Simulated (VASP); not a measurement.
# FeS2 (Pnnm) in VASP: a series of runs

Runs on FeS2. Level: PBE+U. Tasks: single point.

Program: VASP 6.6.1. These are calculated values, not measurements. Logs are shortened: lines on timing, memory, paths and dates and some standing lists are left out, and cuts for length are marked.

### 1 The cell of the first run

It takes space group Pnnm (No. 58, orthorhombic). The conventional cell has a = 4.447 Å, b = 5.429 Å, c = 3.385 Å, α = 90.00°, β = 90.00°, γ = 90.00°. Fe (site symmetry 2/m) has 6 S at 2.24 to 2.25 Å within 3.0 Å. S (site symmetry m) has 2 S at 2.22 to 2.98 Å and 3 Fe at 2.24 to 2.25 Å within 3.0 Å.

### 2 Single point, PBE+U, collinear spin, ferromagnetic start

Input file INCAR:

```
SYSTEM = FeS2
PREC     = Accurate       ! precision mode
ENCUT    = 600            ! plane-wave cutoff, eV
EDIFF    = 1E-6           ! SCF threshold, eV
ISMEAR   = -1             ! smearing method
SIGMA    = 0.05           ! smearing width, eV
LREAL    = .False.        ! projectors in reciprocal space
LASPH    = .True.         ! aspherical terms in the spheres
NELM     = 200            ! most SCF steps
ALGO     = Normal         ! electronic algorithm
ISIF     = 2              ! what is computed and relaxed
LWAVE    = .False.        ! write WAVECAR
LCHARG   = .False.        ! write CHGCAR
ISPIN    = 2              ! spin polarisation
MAGMOM   = 4 4 0 0 0 0    ! initial moments
LORBIT   = 11             ! projections on sites
LMAXMIX  = 4              ! l up to which the mixer works
LDAU     = .True.         ! DFT+U
LDAUTYPE = 2            
LDAUL    = 2 -1           ! shell
LDAUU    = 5.3 0          ! U, eV
LDAUJ    = 0 0          
LDAUPRINT= 1            
GGA      = PE             ! functional
NBANDS   = 33             ! bands
GGA_COMPAT= .False.
```

Input file KPOINTS:

```
regular mesh
0
Gamma
  5 4 7
  0 0 0
```

Input file POSCAR:

```
FeS2
1.0
    4.4474000000      0.0000000000      0.0000000000
    0.0000000000      5.4287000000      0.0000000000
    0.0000000000      0.0000000000      3.3852000000
Fe S
2 4
Direct
    0.0000000000      0.0000000000      0.0000000000
    0.5000000000      0.5000000000      0.5000000000
    0.1999000000      0.3780400000      0.0000000000
    0.8001000000      0.6219600000      0.0000000000
    0.6999000000      0.1219600000      0.5000000000
    0.3001000000      0.8780400000      0.5000000000
```

Potentials or basis: VASP PAW PBE potentials, release 64 (Fe, S).

Started as:

```console
cat potpaw_PBE.64/Fe/POTCAR potpaw_PBE.64/S/POTCAR > POTCAR
mpirun -np 1 vasp_std > vasp.out
```

OUTCAR:

```text
SYSTEM = FeS2
   PREC = Accurate
   ENCUT = 600
   EDIFF = 1E-6
   ISMEAR = -1
   LREAL = .False.
   LASPH = .True.
   NELM = 200
   ISIF = 2
   ISPIN = 2
   LORBIT = 11
   GGA = PE

 ion  position               nearest neighbor table
   1  0.000  0.000  0.000-   3 2.24   4 2.24   5 2.25   6 2.25   5 2.25   6 2.25
   2  0.500  0.500  0.500-   5 2.24   6 2.24   3 2.25   4 2.25   3 2.25   4 2.25
   3  0.200  0.378  0.000-   4 2.22   1 2.24   2 2.25   2 2.25
   4  0.800  0.622  0.000-   3 2.22   1 2.24   2 2.25   2 2.25
   5  0.700  0.122  0.500-   6 2.22   2 2.24   1 2.25   1 2.25
   6  0.300  0.878  0.500-   5 2.22   2 2.24   1 2.25   1 2.25

  LATTYP: Found a simple orthorhombic cell.
 ALAT       =     3.3852000000
 B/A-ratio  =     1.3137776202
 C/A-ratio  =     1.6036570956

  Lattice vectors:

 A1 = (   0.0000000000,   0.0000000000,   3.3852000000)
 A2 = (   4.4474000000,   0.0000000000,   0.0000000000)
 A3 = (   0.0000000000,   5.4287000000,   0.0000000000)

Analysis of symmetry for initial positions (statically):
=====================================================================
 Subroutine PRICEL returns:
 Original cell was already a primitive cell.

 Routine SETGRP: Setting up the symmetry group for a
 simple orthorhombic supercell.

 Subroutine GETGRP returns: Found  8 space group operations
 (whereof  4 operations were pure point group operations)
 out of a pool of  8 trial point group operations.

The static configuration has the point symmetry C_2h.
 The point group associated with its full space group is D_2h.

Analysis of symmetry for dynamics (positions and initial velocities):
=====================================================================
 Subroutine PRICEL returns:
 Original cell was already a primitive cell.

 Routine SETGRP: Setting up the symmetry group for a
 simple orthorhombic supercell.

 Subroutine GETGRP returns: Found  8 space group operations
 (whereof  4 operations were pure point group operations)
 out of a pool of  8 trial point group operations.

The dynamic configuration has the point symmetry C_2h.
 The point group associated with its full space group is D_2h.

Analysis of structural, dynamic, and magnetic symmetry:
=====================================================================
 Subroutine PRICEL returns:
 Original cell was already a primitive cell.

 Routine SETGRP: Setting up the symmetry group for a
 simple orthorhombic supercell.

 Subroutine GETGRP returns: Found  8 space group operations
 (whereof  4 operations were pure point group operations)
 out of a pool of  8 trial point group operations.

The overall configuration has the point symmetry C_2h.
 The point group associated with its full space group is D_2h.

 Subroutine INISYM returns: Found  8 space group operations
 (whereof  4 operations are pure point group operations),
 and found     1 'primitive' translations

----------------------------------------------------------------------------------------

                                     Primitive cell

  volume of cell :      81.7309
[... 162 lines left out ...]
  o =  0.1204  v =  0.0000  0.0000  0.0000  0.0000  0.0000  0.0000 -0.7923  0.0000 -0.6102 -0.0000      0.0000  0.0000  0.0000  0.0000  0.0000  0.0000  0.0000  0.0000  0.0000  0.0000
  o =  0.2515  v =  0.0000  0.0000  0.0000  0.0000  0.0000  0.5779  0.0000 -0.5900 -0.0000 -0.5639      0.0000  0.0000  0.0000  0.0000  0.0000  0.0000  0.0000  0.0000  0.0000  0.0000
  o =  0.3080  v =  0.0000  0.0000  0.0000  0.0000  0.0000  0.0000 -0.6102  0.0000  0.7923 -0.0000      0.0000  0.0000  0.0000  0.0000  0.0000  0.0000  0.0000  0.0000  0.0000  0.0000
  o =  0.8480  v =  0.0000  0.0000  0.0000  0.0000  0.0000 -0.5780 -0.0000  0.1920  0.0000 -0.7931      0.0000  0.0000  0.0000  0.0000  0.0000  0.0000  0.0000  0.0000  0.0000  0.0000
  o =  0.9285  v =  0.5846 -0.0000 -0.2186 -0.0000  0.7813  0.0000  0.0000  0.0000  0.0000  0.0000      0.0000  0.0000  0.0000  0.0000  0.0000  0.0000  0.0000  0.0000  0.0000  0.0000
  o =  0.9543  v = -0.0000 -0.8802 -0.0000 -0.4747 -0.0000  0.0000  0.0000  0.0000  0.0000  0.0000      0.0000  0.0000  0.0000  0.0000  0.0000  0.0000  0.0000  0.0000  0.0000  0.0000
  o =  0.9611  v = -0.4918  0.0000 -0.8614  0.0000  0.1271  0.0000  0.0000  0.0000  0.0000  0.0000      0.0000  0.0000  0.0000  0.0000  0.0000  0.0000  0.0000  0.0000  0.0000  0.0000
  o =  0.9972  v = -0.6452 -0.0000  0.4586  0.0000  0.6111  0.0000  0.0000  0.0000  0.0000  0.0000      0.0000  0.0000  0.0000  0.0000  0.0000  0.0000  0.0000  0.0000  0.0000  0.0000
  o =  1.0005  v =  0.0000 -0.4747 -0.0000  0.8802 -0.0000  0.0000  0.0000  0.0000  0.0000  0.0000      0.0000  0.0000  0.0000  0.0000  0.0000  0.0000  0.0000  0.0000  0.0000  0.0000

atom =   2  type =  1  l = 2

 onsite density matrix

spin component  1

  0.9650  0.0000  0.0065  0.0000  0.0291
  0.0000  0.9647  0.0000  0.0193  0.0000
  0.0065  0.0000  0.9672  0.0000  0.0157
  0.0000  0.0193  0.0000  0.9901  0.0000
  0.0291  0.0000  0.0157  0.0000  0.9547

spin component  2

  0.3796  0.0000  0.1631  0.0000 -0.3019
  0.0000  0.1902  0.0000  0.0907  0.0000
  0.1631  0.0000  0.1416  0.0000 -0.0522
  0.0000  0.0907  0.0000  0.2381  0.0000
 -0.3019  0.0000 -0.0522  0.0000  0.6154

 occupancies and eigenvectors

  o =  0.0370  v =  0.0000  0.0000  0.0000  0.0000  0.0000 -0.5762 -0.0000  0.7843  0.0000 -0.2300      0.0000  0.0000  0.0000  0.0000  0.0000  0.0000  0.0000  0.0000  0.0000  0.0000
  o =  0.1204  v =  0.0000  0.0000  0.0000  0.0000  0.0000 -0.0000  0.7923  0.0000 -0.6102 -0.0000      0.0000  0.0000  0.0000  0.0000  0.0000  0.0000  0.0000  0.0000  0.0000  0.0000
  o =  0.2515  v =  0.0000  0.0000  0.0000  0.0000  0.0000 -0.5779 -0.0000 -0.5900 -0.0000 -0.5639      0.0000  0.0000  0.0000  0.0000  0.0000  0.0000  0.0000  0.0000  0.0000  0.0000
  o =  0.3080  v =  0.0000  0.0000  0.0000  0.0000  0.0000 -0.0000  0.6102  0.0000  0.7923 -0.0000      0.0000  0.0000  0.0000  0.0000  0.0000  0.0000  0.0000  0.0000  0.0000  0.0000
  o =  0.8480  v =  0.0000  0.0000  0.0000  0.0000  0.0000 -0.5780 -0.0000 -0.1920 -0.0000  0.7931      0.0000  0.0000  0.0000  0.0000  0.0000  0.0000  0.0000  0.0000  0.0000  0.0000
  o =  0.9285  v = -0.5846  0.0000 -0.2186 -0.0000  0.7813  0.0000  0.0000  0.0000  0.0000  0.0000      0.0000  0.0000  0.0000  0.0000  0.0000  0.0000  0.0000  0.0000  0.0000  0.0000
  o =  0.9543  v =  0.0000 -0.8802 -0.0000  0.4747  0.0000  0.0000  0.0000  0.0000  0.0000  0.0000      0.0000  0.0000  0.0000  0.0000  0.0000  0.0000  0.0000  0.0000  0.0000  0.0000
  o =  0.9611  v =  0.4918  0.0000 -0.8614 -0.0000  0.1271  0.0000  0.0000  0.0000  0.0000  0.0000      0.0000  0.0000  0.0000  0.0000  0.0000  0.0000  0.0000  0.0000  0.0000  0.0000
  o =  0.9972  v = -0.6452 -0.0000 -0.4586 -0.0000 -0.6111  0.0000  0.0000  0.0000  0.0000  0.0000      0.0000  0.0000  0.0000  0.0000  0.0000  0.0000  0.0000  0.0000  0.0000  0.0000
  o =  1.0005  v =  0.0000 -0.4747  0.0000 -0.8802  0.0000  0.0000  0.0000  0.0000  0.0000  0.0000      0.0000  0.0000  0.0000  0.0000  0.0000  0.0000  0.0000  0.0000  0.0000  0.0000

 number of electron      40.0000000 magnetization       6.7524387

 Free energy of the ion-electron system (eV)
  ---------------------------------------------------
  ext. energy  EPLUGINS =         0.00000000
  ---------------------------------------------------
  free energy    TOTEN  =       -26.30728430 eV

  energy without entropy =      -26.28972205  energy(sigma->0) =      -26.29850317

 E-fermi :   8.5687     XC(G=0): -11.6425

 val. band max:        8.5644855040   @ k =   0.0000   0.2500   0.1429
 cond. band min:       8.5756169192   @ k =   0.4000   0.2500   0.1429
 fundamental gap:      0.0111314152
 Fermi energy:         8.5686973979

 spin component 1

 k-point     1 :       0.0000    0.0000    0.0000
  band No.  band energies     occupation
      1      -8.8551      1.00000
      2      -6.7282      1.00000
      3      -4.4885      1.00000
      4      -3.7601      1.00000
      5      -0.4368      1.00000
      6       0.1899      1.00000
[... 1673 lines left out ...]
     31      16.6116      0.00000
     32      17.0886      0.00000

 [... further k-points ...]

 [bands above 32 left out]

------------------------ aborting loop because EDIFF is reached ----------------------------------------

  FORCE on cell =-STRESS in cart. coord.  units (eV):
  Direction    XX          YY          ZZ          XY          YZ          ZX
  --------------------------------------------------------------------------------------
  -------------------------------------------------------------------------------------
  Total       16.2984540     18.4146938     17.3527668     -0.0000000      0.0000000      0.0000000
  in kB      319.4998268    360.9846358    340.1675996     -0.0000000      0.0000000      0.0000000
  external PRESSURE =     340.2173540 kB  Pullay stress =       0.0000000 kB

 VOLUME and BASIS-vectors are now :
 -----------------------------------------------------------------------------
  energy-cutoff  :      600.00
  volume of cell :       81.73
      direct lattice vectors                 reciprocal lattice vectors
     4.447400000  0.000000000  0.000000000     0.224850474  0.000000000  0.000000000
     0.000000000  5.428700000  0.000000000     0.000000000  0.184206164  0.000000000
     0.000000000  0.000000000  3.385200000     0.000000000  0.000000000  0.295403521

 POSITION                                       TOTAL-FORCE (eV/Angst)
 -----------------------------------------------------------------------------------
      0.00000      0.00000      0.00000         0.000000      0.000000      0.000000
      2.22370      2.71435      1.69260         0.000000      0.000000      0.000000
      0.88904      2.05227      0.00000        -1.819439      0.701907     -0.000000
      3.55836      3.37643      0.00000         1.819439     -0.701907      0.000000
      3.11274      0.66208      1.69260        -1.819439     -0.701907      0.000000
      1.33466      4.76662      1.69260         1.819439      0.701907      0.000000
 -----------------------------------------------------------------------------------
    total drift:                                0.000000      0.000000      0.000000

  FREE ENERGIE OF THE ION-ELECTRON SYSTEM (eV)
  ---------------------------------------------------
  free  energy   TOTEN  =       -26.3072842961 eV

  energy  without entropy=      -26.2897220534  energy(sigma->0) =      -26.29850317

 total charge

# of ion       s       p       d       tot
------------------------------------------
    1        0.447   0.667   6.370   7.484
    2        0.447   0.667   6.370   7.484
    3        1.363   2.386   0.000   3.749
    4        1.363   2.386   0.000   3.749
    5        1.363   2.386   0.000   3.749
    6        1.363   2.386   0.000   3.749
--------------------------------------------------
tot          6.346  10.877  12.740  29.963

 magnetization (x)

# of ion       s       p       d       tot
------------------------------------------
    1        0.025   0.038   3.270   3.332
    2        0.025   0.038   3.270   3.332
    3        0.019  -0.011   0.000   0.008
    4        0.019  -0.011   0.000   0.008
    5        0.019  -0.011   0.000   0.008
    6        0.019  -0.011   0.000   0.008
--------------------------------------------------
tot          0.126   0.032   6.539   6.697
```

It took 8.2 min on 1 thread of Oxide Virtual Turin-like, shared host; peak memory 0.32 GiB.

What came out:

* Free energy: -26.3073 eV
* Pressure: 34.0 GPa
* Largest force: 1.950 eV/Å
* Net moment: 6.75 μB per cell
* Site moments: Fe +3.33; S +0.01 μB
* Valence electrons inside the program's atomic spheres: Fe 7.48; S 3.75

Forces on the atoms (eV/Å):
```
Fe   0.000  0.000  0.000
Fe   0.000  0.000  0.000
S   -1.819  0.702  0.000
S    1.819 -0.702  0.000
S   -1.819 -0.702  0.000
S    1.819  0.702  0.000
```

Stress tensor (GPa, compression positive):
```
31.95  0.00  0.00
 0.00 36.10  0.00
 0.00  0.00 34.02
```

Eigenvalues of the final occupation matrices:
```csv
site,spin,trace,eigenvalues
site 1 d,1,4.84,0.93 0.95 0.96 1.00 1.00
site 1 d,2,1.56,0.04 0.12 0.25 0.31 0.85
site 2 d,1,4.84,0.93 0.95 0.96 1.00 1.00
site 2 d,2,1.56,0.04 0.12 0.25 0.31 0.85
```

Caveat: the cell stands under pressure; the run started ferromagnetic, and an antiferromagnetic order may lie lower in energy; forces of over 1 eV/Å act on the atoms, so gaps and moduli don't describe the material at rest. The state reached can hang on the start; a lower one may exist.

(Part 1 of 2 ends here.)
